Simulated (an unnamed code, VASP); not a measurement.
## Two plane-wave programs on CsBr

The input INCAR:

```
SYSTEM = CsBr
PREC = Accurate
ENCUT = 500
EDIFF = 1E-6
ISMEAR = 0
SIGMA = 0.5
LREAL = .FALSE.
LASPH = .TRUE.
NELM = 120
ALGO = Normal
ISIF = 2
LWAVE = .FALSE.
LCHARG = .TRUE.
GGA = PE
LELF = .TRUE.
LVHAR = .TRUE.
NBANDS = 15
GGA_COMPAT = .FALSE.
```

KPOINTS

```
regular mesh
0
G
  4 4 4
  0 0 0
```

The input POSCAR:

```
CsBr
1.0
    0.0000000000      4.0917654322      4.0917654322
    4.0917654322      0.0000000000      4.0917654322
    4.0917654322      4.0917654322      0.0000000000
Cs Br
1 1
Direct
    0.0000000000      0.0000000000      0.0000000000
    0.2500000000      0.2500000000      0.2500000000
```

Input for the unnamed code:

```yaml
crystal:
  lattice:
    - [0.0, 4.0917654322, 4.0917654322]
    - [4.0917654322, 0.0, 4.0917654322]
    - [4.0917654322, 4.0917654322, 0.0]
  atoms:
    - { symbol: Cs, position: [0.0, 0.0, 0.0] }
    - { symbol: Br, position: [0.25, 0.25, 0.25] }
kpoints:
  mp_grid: { grid: [4, 4, 4] }
hamiltonian:
  xc: pbe
scf:
  occupations: { method: gaussian, width: 0.5 }
  n_extra_bands: 4
output:
  forces: true
  stress: true
  eigenvalues: true
```

Alike in both runs: task single point; functional PBE; k mesh 4 × 4 × 4; occupations gaussian, width 0.5 eV; no spin polarisation.

|  | VASP | unnamed code |
| --- | --- | --- |
| version | VASP 6.6.1 | unnamed code |
| potentials or method | VASP PAW PBE potentials, release 64 (Cs_sv, Br) | plane waves |
| plane-wave cutoff (eV) | 500 | 420 |
| valence electrons in the cell | 16 | 16 |

```tsv
	VASP	unnamed code	unnamed code less VASP
gap on the k mesh at the Fermi level (eV)	3.97	3.97	+0.002
pressure (GPa)	0.0	0.0	-0.01
```

The functional is the same, so the differences come from potentials, cutoffs and numerics.

Spin-orbit coupling is off throughout.

How long it took:

|  | unnamed code | VASP |
| --- | --- | --- |
| wall time | 0.93 s | not given |
| run on | 4 threads | 1 core |
| processor | Intel Xeon Platinum 8259CL (Skylake/Cascade Lake) | Intel Xeon 8259CL |
| launch command | `dft run input.yaml --threads 4 --pin off --max-ram 3686MiB --backend cpu --events-out ev --progress --plain --runs-dir out` | `mpirun -np 1 vasp_std > vasp.out` |

Each time is that of a single run on a shared host, so it is rough. A time includes anything else that the run computed. The unnamed code was a development build. These times show the scale of the cost.
